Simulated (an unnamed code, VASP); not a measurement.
**Si in VASP and in the unnamed code**

```xyz
8
Lattice="-3.8017 0.0000 0.0000 -1.9008 -3.2924 0.0000 -1.1088 -0.8231 12.5774" Properties=species:S:1:pos:R:3 pbc="T T T"
Si   -1.9008   -1.0975   11.4016
Si   -1.9008   -1.0975    5.1129
Si   -3.8017   -2.1949    1.9686
Si   -3.8017   -2.1949    8.2573
Si   -1.9008   -1.0975    1.1758
Si   -1.9008   -1.0975    7.4645
Si   -3.8017   -2.1949    4.3201
Si   -3.8017   -2.1949   10.6088
```

Alike in both runs: task single point; functional LDA; k mesh 10 × 10 × 3; occupations gaussian, width 0.03 eV; no spin polarisation.

```csv
,VASP,unnamed code
version,VASP 6.6.1,unnamed code
potentials or method,"VASP PAW LDA potentials, release 64 (Si)","scalar-relativistic, plane waves, PAW"
plane-wave cutoff (eV),520,420
valence electrons in the cell,32,32
```

```csv
,VASP,unnamed code,unnamed code less VASP
gap on the k mesh at the Fermi level (eV),none,none,-
pressure (GPa),-0.9,-0.9,-0.05
"traceless stress, the component that is largest in VASP (GPa)",3.20,3.20,-0.005
rms of the force components (eV/Å),0.398,0.398,-0.0001
```

The unnamed code warns that its potentials were made for another functional, while VASP's fit it. LDA's correlation is that of Perdew and Zunger in VASP and of Perdew and Wang (1992) in the unnamed code. Atom by atom the forces differ by 0.001 eV/Å (rms over components). A gap of «none» marks a metal or a gap that the smearing closes.

Run times:

- unnamed code: 51 s of wall time on 2 threads of an Arm Neoverse N1, started by `dft run input.yaml --threads 2 --pin off --max-ram 4096MiB --backend cpu --events-out ev --progress --plain --runs-dir out`.

Each time is that of a single run on a host shared with other jobs, which can slow it. A run may also have computed things that aren't shown. The unnamed code was a development build. These times show the scale of the cost.
